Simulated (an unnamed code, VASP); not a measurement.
# One calculation of SiO2, two programs

The input INCAR:

```
SYSTEM = SiO2
  PREC = Accurate
  ENCUT = 600
  EDIFF = 1E-6
  ISMEAR = 0
  SIGMA = 0.01
  LREAL = .FALSE.
  LASPH = .TRUE.
  NELM = 60
  ALGO = Normal
  ISIF = 3
  LWAVE = .FALSE.
  LCHARG = .FALSE.
  GGA = PE
  IVDW = 12
  IBRION = 2
  NSW = 80
  EDIFFG = -0.01
```

Contents of KPOINTS:

```
Automatic mesh
0
G
  6 6 8
  0 0 0
```

File POSCAR:

```
SiO2
1.0
    4.1773000000      0.0000000000      0.0000000000
    0.0000000000      4.1773000000      0.0000000000
    0.0000000000      0.0000000000      2.6652000000
Si O
2 4
Direct
    0.0000000000      0.0000000000      0.0000000000
    0.5000000000      0.5000000000      0.5000000000
    0.3059000000      0.3059000000      0.0000000000
    0.1941000000      0.8059000000      0.5000000000
    0.6941000000      0.6941000000      0.0000000000
    0.8059000000      0.1941000000      0.5000000000
```

Input for the unnamed code:

```yaml
crystal:
  lattice:
    - [4.1773, 0.0, 0.0]
    - [0.0, 4.1773, 0.0]
    - [0.0, 0.0, 2.6652]
  atoms:
    - { symbol: Si, position: [0.0, 0.0, 0.0] }
    - { symbol: Si, position: [0.5, 0.5, 0.5] }
    - { symbol: O, position: [0.3059, 0.3059, 0.0] }
    - { symbol: O, position: [0.1941, 0.8059, 0.5] }
    - { symbol: O, position: [0.6941, 0.6941, 0.0] }
    - { symbol: O, position: [0.8059, 0.1941, 0.5] }
kpoints:
  mp_grid:
    grid: [6, 6, 8]
hamiltonian:
  xc: pbe
  dispersion: d3bj
scf:
  occupations:
    method: fixed
relax:
  cell: {}
```

Alike in both runs: task relaxation of cell and atoms; functional PBE; dispersion D3(BJ); k mesh 6 × 6 × 8; no spin polarisation.

|  | VASP | unnamed code |
| --- | --- | --- |
| version | VASP 6.6.1 | unnamed code |
| potentials or method | VASP PAW PBE potentials, release 64 (Si, O), cutoff 600 eV | plane waves, PAW |
| occupations | gaussian, width 0.01 eV | fixed |
| valence electrons in the cell | 32 | 32 |

|  | VASP | unnamed code | unnamed code less VASP |
| --- | --- | --- | --- |
| relaxed volume (Å³/atom) | 7.89 | 7.90 | +0.013 |
| relaxed length of the cell vector where the two differ most in proportion (Å) | 4.198 | 4.204 | +0.0055 |
